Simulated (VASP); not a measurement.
Write the native input for VASP 6.6.1 that does the following.

```yaml
Task: single point
Functional: PBE
Dispersion: D4
Potentials_or_basis: VASP PAW PBE potentials, release 64 (Br)
Cutoff: 520 eV
k_mesh: 14 × 14 × 6
Occupations: gaussian, width 0.1 eV
Spin: no spin polarisation
Dipole_correction: no
Further_INCAR_settings: ALGO = Normal; EDIFF = 1e-06; NBANDS = 22
```

The structure of Br lies in POSCAR:

```
Br
1.0
    2.2811040592     -1.7904204170      0.0000000000
    2.2811040592      1.7904204170      0.0000000000
    0.0000000000      0.0000000000      7.2008358383
Br
4
Direct
    0.2499996290      0.7500003710      0.6250003398
    0.7500003710      0.2499996290      0.3749996602
    0.2500003710      0.7499996290      0.1250003398
    0.7499996290      0.2500003710      0.8749996602
```

These files were run (other wordings do the same):

INCAR

```
SYSTEM = Br
ALGO = Normal
EDIFF = 1E-6
ENCUT = 520
GGA = PE
ISIF = 2
ISMEAR = 0
IVDW = 13
LASPH = .True.
LCHARG = .False.
LREAL = .False.
LWAVE = .False.
NBANDS = 22
NELM = 100
PREC = Accurate
SIGMA = 0.1
```

KPOINTS

```
k-points
0
Gamma
  14 14 6
  0 0 0
```

Potentials or basis: VASP PAW PBE potentials, release 64 (Br).

Run with:

```console
$ cat potpaw_PBE.64/Br/POTCAR > POTCAR
$ mpirun -np 1 vasp_std > vasp.out
```

Results of the run:

```json
{
  "Pressure": "72.1 GPa",
  "Band gap on the k mesh": "zero (bands 14 and 15 overlap by 3.40 eV)",
  "Dispersion energy per atom": "-0.520 eV"
}
```

Caveat: the cell stands under pressure.

It took 73 s on 1 thread of Intel(R) Xeon(R) 6975P-C (Granite Rapids), on a shared host, peak memory 0.33 GiB.
